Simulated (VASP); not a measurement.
# O (Pm-3m) in VASP: single point with LDA

Aim: the single point of O with LDA.

All numbers are computed with VASP 6.6.1; they aren't measurements. Logs are shortened: lines on timing, memory, paths and dates and some standing lists are left out, and cuts for length are marked.

## Step 1: The cell of the first run

The structure is cubic, space group Pm-3m (No. 221). Conventional cell: a = 3.974 Å, b = 3.974 Å, c = 3.974 Å, α = 90.00°, β = 90.00°, γ = 90.00°. Within 3.7 Å of O (site symmetry 4/mmm) lie 8 O at 2.81 Å.

## Step 2: Single point, LDA

INCAR reads:

```
PREC     = Accurate       # precision mode
ENCUT    = 600            # plane-wave cutoff, eV
EDIFF    = 1E-6           # SCF threshold, eV
ISMEAR   = 1              # smearing method
SIGMA    = 0.05           # smearing width, eV
LREAL    = False          # projectors in reciprocal space
LASPH    = True           # aspherical terms in the spheres
NELM     = 120            # most SCF steps
ALGO     = Normal         # electronic algorithm
ISIF     = 2              # what is computed and relaxed
LWAVE    = False          # write WAVECAR
LCHARG   = False          # write CHGCAR
NBANDS   = 16             # bands
GGA_COMPAT= False
```

KPOINTS reads:

```
regular mesh
0
Gamma
  6 6 6
```

POSCAR reads:

```
O
1.0
    3.9740970000      0.0000000000      0.0000000000
    0.0000000000      3.9740970000      0.0000000000
    0.0000000000      0.0000000000      3.9740970000
O
3
Direct
    0.0000000000      0.5000000000      0.5000000000
    0.5000000000      0.0000000000      0.5000000000
    0.5000000000      0.5000000000      0.0000000000
```

Potentials or basis: VASP PAW LDA potentials, release 64 (O).

On the command line:

```
cat potpaw_LDA.64/O/POTCAR > POTCAR
mpirun -np 1 vasp_std > vasp.out
```

OUTCAR:

```text
PREC = Accurate
   ENCUT = 600
   EDIFF = 1E-6
   ISMEAR = 1
   LREAL = False
   LASPH = True
   NELM = 120
   ISIF = 2

 ion  position               nearest neighbor table
   1  0.000  0.500  0.500-
   2  0.500  0.000  0.500-
   3  0.500  0.500  0.000-

  LATTYP: Found a simple cubic cell.
 ALAT       =     3.9740970000

  Lattice vectors:

 A1 = (   3.9740970000,   0.0000000000,   0.0000000000)
 A2 = (   0.0000000000,   3.9740970000,   0.0000000000)
 A3 = (   0.0000000000,   0.0000000000,   3.9740970000)

Analysis of symmetry for initial positions (statically):
=====================================================================
 Subroutine PRICEL returns:
 Original cell was already a primitive cell.

 Routine SETGRP: Setting up the symmetry group for a
 simple cubic supercell.

 Subroutine GETGRP returns: Found 48 space group operations
 (whereof 48 operations were pure point group operations)
 out of a pool of 48 trial point group operations.

The static configuration has the point symmetry O_h .

Analysis of symmetry for dynamics (positions and initial velocities):
=====================================================================
 Subroutine PRICEL returns:
 Original cell was already a primitive cell.

 Routine SETGRP: Setting up the symmetry group for a
 simple cubic supercell.

 Subroutine GETGRP returns: Found 48 space group operations
 (whereof 48 operations were pure point group operations)
 out of a pool of 48 trial point group operations.

The dynamic configuration has the point symmetry O_h .

 Subroutine INISYM returns: Found 48 space group operations
 (whereof 48 operations are pure point group operations),
 and found     1 'primitive' translations

----------------------------------------------------------------------------------------

                                     Primitive cell

  volume of cell :      62.7647

  direct lattice vectors                    reciprocal lattice vectors
     3.974097000  0.000000000  0.000000000     0.251629490  0.000000000  0.000000000
     0.000000000  3.974097000  0.000000000     0.000000000  0.251629490  0.000000000
     0.000000000  0.000000000  3.974097000     0.000000000  0.000000000  0.251629490

  length of vectors
     3.974097000  3.974097000  3.974097000     0.251629490  0.251629490  0.251629490

  position of ions in fractional coordinates (direct lattice)
     0.000000000  0.500000000  0.500000000
     0.500000000  0.000000000  0.500000000
     0.500000000  0.500000000  0.000000000

  ion indices of the primitive-cell ions
   primitive index   ion index
                 1           1
                 2           2
                 3           3

----------------------------------------------------------------------------------------

 KPOINTS: regular mesh

Automatic generation of k-mesh.
 Grid dimensions read from file:
 generate k-points for:    6    6    6

 Generating k-lattice:

  Cartesian coordinates                     Fractional coordinates (reciprocal lattice)
     0.041938248  0.000000000  0.000000000     0.166666667  0.000000000  0.000000000
     0.000000000  0.041938248  0.000000000     0.000000000  0.166666667  0.000000000
     0.000000000  0.000000000  0.041938248     0.000000000  0.000000000  0.166666667

  Length of vectors
     0.041938248  0.041938248  0.041938248

  Shift w.r.t. Gamma in fractional coordinates (k-lattice)
     0.000000000  0.000000000  0.000000000

 Subroutine IBZKPT returns following result:
 ===========================================

 Found     20 irreducible k-points:

 Following reciprocal coordinates:
            Coordinates               Weight
  0.000000  0.000000  0.000000      1.000000
  0.166667  0.000000  0.000000      6.000000
  0.333333  0.000000  0.000000      6.000000
  0.500000  0.000000  0.000000      3.000000
  0.166667  0.166667  0.000000     12.000000
  0.333333  0.166667  0.000000     24.000000
[... 12 lines left out ...]
  0.500000  0.500000  0.333333      6.000000
  0.500000  0.500000  0.500000      1.000000
   k-points           NKPTS =     20   k-points in BZ     NKDIM =     20   number of bands    NBANDS=     16
   number of dos      NEDOS =    301   number of ions     NIONS =      3
   total plane-waves  NPLWV =  32768
   dimension x,y,z NGX =    32 NGY =   32 NGZ =   32
   dimension x,y,z NGXF=    64 NGYF=   64 NGZF=   64
   ions per type =               3
   NGX,Y,Z   is equivalent  to a cutoff of  13.39, 13.39, 13.39 a.u.
   NGXF,Y,Z  is equivalent  to a cutoff of  26.77, 26.77, 26.77 a.u.
 SYSTEM =  unknown system
   PREC   = accura    normal or accurate (medium, high low for compatibility)
   ISTART =      0    job   : 0-new  1-cont  2-samecut
   ICHARG =      2    charge: 1-file 2-atom 10-const
   ISPIN  =      1    spin polarized calculation?
   LNONCOLLINEAR =      F non collinear calculations
   LSORBIT =      F    spin-orbit coupling
   LASPH  =      T    aspherical Exc in radial PAW
   ENCUT  =  600.0 eV  44.10 Ry    6.64 a.u.   7.94  7.94  7.94*2*pi/ulx,y,z
   NELM   =    120;   NELMIN=  2; NELMDL= -5     # of ELM steps
   EDIFF  = 0.1E-05   stopping-criterion for ELM
   LREAL  =      F    real-space projection
   EDIFFG = 0.1E-04   stopping-criterion for IOM
   NSW    =      0    number of steps for IOM
   IBRION =     -1    ionic relax: 0-MD 1-quasi-New 2-CG
   NFREE  =      0    steps in history (QN), initial steepest desc. (CG)
   ISIF   =      2    stress and relaxation
   ISYM   =      2    0-nonsym 1-usesym 2-fastsym
   POTIM  = 0.5000    time-step for ionic-motion
   TEBEG  =    0.0;   TEEND  =   0.0 temperature during run
   PSTRESS=    0.0 pullay stress
   NELECT =      18.0000    total number of electrons
   NUPDOWN=      -1.0000    fix difference up-down
   EMIN   =  10.00;   EMAX   =-10.00  energy-range for DOS
   EFERMI =   0.00;   METHOD = LEGACY
   ISMEAR =     1;   SIGMA  =   0.05  broadening in eV -4-tet -1-fermi 0-gaus
   EFERMI_NEDOS =   21; number of points for ismear=-14 and -15
   IALGO  =     38    algorithm
   IMIX   =      4    mixing-type and parameters
     AMIX     =   0.40;   BMIX     =  1.00
     AMIX_MAG =   1.60;   BMIX_MAG =  1.00
  volume/ion in A,a.u.               =      20.92       141.19
  Fermi-wavevector in a.u.,A,eV,Ry     =   1.079594  2.040137 15.857911  1.165524
  Thomas-Fermi vector in A             =   2.215563
   LORBIT       =      0    0 simple, 1 ext, 2 COOP (PROOUT), +10 PAW based schemes
   GGA     = CA    functional components
   LHFCALC =     F    Hartree Fock is set to
   AEXX    =    0.0000 exact exchange contribution
   IVDW    =     0    specifies the selected vdW correction
   LEPSILON=     F    determine dielectric tensor
   LRPA    =     F    only Hartree local field effects (RPA)
 non-spin polarized calculation
 Methfessel and Paxton  Order N= 1 SIGMA  =   0.05
  energy-cutoff  :      600.00
  volume of cell :       62.76
 maximum number of plane-waves:      2176
 NGX is ok and might be reduce to    32
   NGX = 15   NGY = 15   NGZ = 15

 number of electron      17.9999992 magnetization

 Free energy of the ion-electron system (eV)
  ---------------------------------------------------
  ext. energy  EPLUGINS =         0.00000000
  ---------------------------------------------------
  free energy    TOTEN  =        -4.84617788 eV

  energy without entropy =       -4.84320735  energy(sigma->0) =       -4.84518770

 E-fermi :  -5.6622     XC(G=0):  -7.8135

 val. band max:       -5.6834730107   @ k =   0.3333   0.3333   0.0000
 cond. band min:      -5.6553418319   @ k =   0.1667   0.1667   0.0000
 fundamental gap:      0.0281311789
 Fermi energy:        -5.6621908040

 k-point     1 :       0.0000    0.0000    0.0000
  band No.  band energies     occupation
      1     -21.5037      2.00000
      2     -20.4084      2.00000
      3     -20.4084      2.00000
      4      -7.2544      2.00000
      5      -7.2544      2.00000
      6      -7.2544      2.00000
[... 8 lines left out ...]
     15      10.4025      0.00000
     16      10.4025      0.00000

 k-point     2 :       0.1667    0.0000    0.0000
  band No.  band energies     occupation
      1     -21.4419      2.00000
      2     -20.4763      2.00000
      3     -20.4050      2.00000
      4      -7.1770      2.00000
      5      -7.1770      2.00000
      6      -7.1728      2.00000
[... 8 lines left out ...]
     15       9.6458      0.00000
     16      10.7082      0.00000

 k-point     3 :       0.3333    0.0000    0.0000
  band No.  band energies     occupation
      1     -21.2804      2.00000
      2     -20.6501      2.00000
      3     -20.3982      2.00000
      4      -6.9848      2.00000
      5      -6.9848      2.00000
      6      -6.9225      2.00000
[... 8 lines left out ...]
     15       9.6157      0.00000
     16      11.4035      0.00000

 k-point     4 :       0.5000    0.0000    0.0000
  band No.  band energies     occupation
      1     -21.1484      2.00000
      2     -20.7884      2.00000
      3     -20.3948      2.00000
      4      -6.8509      2.00000
      5      -6.8509      2.00000
      6      -6.5887      2.00000
[... 8 lines left out ...]
     15       9.9397      0.00000
     16      11.7999      0.00000
[... 248 lines left out ...]
 k-point    18 :       0.5000    0.3333    0.3333
  band No.  band energies     occupation
      1     -20.8487      2.00000
      2     -20.7533      2.00000
      3     -20.6587      2.00000
      4      -7.9104      2.00000
      5      -7.1237      2.00000
      6      -7.0315      2.00000
[... 8 lines left out ...]
     15       9.2453      0.00000
     16       9.9245      0.00000

 k-point    19 :       0.5000    0.5000    0.3333
  band No.  band energies     occupation
      1     -20.7495      2.00000
      2     -20.7476      2.00000
      3     -20.7476      2.00000
      4      -8.0472      2.00000
      5      -7.2200      2.00000
      6      -7.0612      2.00000
[... 8 lines left out ...]
     15       9.0806      0.00000
     16      10.0872      0.00000

 k-point    20 :       0.5000    0.5000    0.5000
  band No.  band energies     occupation
      1     -20.7419      2.00000
      2     -20.7419      2.00000
      3     -20.7419      2.00000
      4      -8.2072      2.00000
      5      -7.2029      2.00000
      6      -7.2029      2.00000
[... 8 lines left out ...]
     15       9.7742      0.00000
     16       9.7742      0.00000

------------------------ aborting loop because EDIFF is reached ----------------------------------------

  FORCE on cell =-STRESS in cart. coord.  units (eV):
  Direction    XX          YY          ZZ          XY          YZ          ZX
  --------------------------------------------------------------------------------------
  -------------------------------------------------------------------------------------
  Total       -6.7453652     -6.7453652     -6.7453652      0.0000000     -0.0000000     -0.0000000
  in kB     -172.1871206   -172.1871206   -172.1871206      0.0000000     -0.0000000     -0.0000000
  external PRESSURE =    -172.1871206 kB  Pullay stress =       0.0000000 kB

 VOLUME and BASIS-vectors are now :
 -----------------------------------------------------------------------------
  energy-cutoff  :      600.00
  volume of cell :       62.76
      direct lattice vectors                 reciprocal lattice vectors
     3.974097000  0.000000000  0.000000000     0.251629490  0.000000000  0.000000000
     0.000000000  3.974097000  0.000000000     0.000000000  0.251629490  0.000000000
     0.000000000  0.000000000  3.974097000     0.000000000  0.000000000  0.251629490

 POSITION                                       TOTAL-FORCE (eV/Angst)
 -----------------------------------------------------------------------------------
      0.00000      1.98705      1.98705         0.000000      0.000000      0.000000
      1.98705      0.00000      1.98705         0.000000      0.000000      0.000000
      1.98705      1.98705      0.00000         0.000000      0.000000      0.000000
 -----------------------------------------------------------------------------------
    total drift:                                0.000000     -0.000000     -0.000000

  FREE ENERGIE OF THE ION-ELECTRON SYSTEM (eV)
  ---------------------------------------------------
  free  energy   TOTEN  =        -4.8461778755 eV

  energy  without entropy=       -4.8432073504  energy(sigma->0) =       -4.84518770
```

Run time: 24 s. Hardware: 1 thread of Intel Xeon 8259CL, shared host; peak memory 0.15 GiB.

What came out:

```
Free energy            : -4.8462 eV
Pressure               : -17.2 GPa
Band gap on the k mesh : zero (bands 9 and 10 overlap by 0.75 eV)
```

Caveat: the cell stands under tension.
